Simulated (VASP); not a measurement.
Write the native input for VASP 6.6.1 that does the following.

- Task: relaxation of cell and atoms
- Functional: PBEsol
- Potentials or basis: VASP PAW PBE potentials, release 64 (Zr_sv, N)
- Cutoff: 600 eV
- k mesh: 8 × 8 × 10
- Occupations: gaussian, width 0.1 eV
- Spin: no spin polarisation
- Dipole correction: no
- Further INCAR settings: ALGO = Normal; EDIFF = 1e-06; IBRION = 2; EDIFFG = -0.005; NSW = 100; ISIF = 3

The structure of Zr2N lies in POSCAR:

```
Zr2N
1.0
    5.4130027300      0.0000000000      0.0000000000
    0.0000000000      5.4130027300      0.0000000000
    0.0000000000      0.0000000000      3.3077891900
Zr N
4 2
Direct
    0.2961254600      0.2961254600      0.0000000000
    0.7038745400      0.7038745400      0.0000000000
    0.7961254600      0.2038745400      0.5000000000
    0.2038745400      0.7961254600      0.5000000000
    0.0000000000      0.0000000000      0.0000000000
    0.5000000000      0.5000000000      0.5000000000
```

The input as run:

INCAR

```
SYSTEM = Zr2N
PREC = Accurate
ENCUT = 600
EDIFF = 1E-6
ISMEAR = 0
SIGMA = 0.1
LREAL = .False.
LASPH = .True.
NELM = 60
ALGO = Normal
ISIF = 3
LWAVE = .False.
LCHARG = .False.
GGA = PS
IBRION = 2
NSW = 100
EDIFFG = -0.005
```

KPOINTS

```
regular mesh
0
Gamma
  8 8 10
  0 0 0
```

Potentials or basis: VASP PAW PBE potentials, release 64 (Zr_sv, N).

Command:

```sh
$ cat potpaw_PBE.64/Zr_sv/POTCAR potpaw_PBE.64/N/POTCAR > POTCAR
$ mpirun -np 1 vasp_std > vasp.out
```

It gave:

| Property | Result |
| --- | --- |
| Relaxed volume | 15.74 Å³/atom |
| Relaxed cell | a = 5.371 Å, b = 5.371 Å, c = 3.273 Å, α = 90.00°, β = 90.00°, γ = 90.00° |
| Space group after relaxing (to 0.1 Å) | P4_2/mnm (No. 136) |
| Energy gained by relaxing | 6.3 meV/atom |
| Ionic steps | 5 |
| Pressure after relaxing | 0.0 GPa |
| Band gap on the k mesh | zero (bands 29 and 30 overlap by 2.59 eV) |

Caveat: the PAW data sets were made with another functional, which shifts forces and pressure a little.

Run time: 16 min on 1 thread of Intel(R) Xeon(R) Platinum 8488C (Sapphire Rapids), on a shared host, peak memory 0.45 GiB.
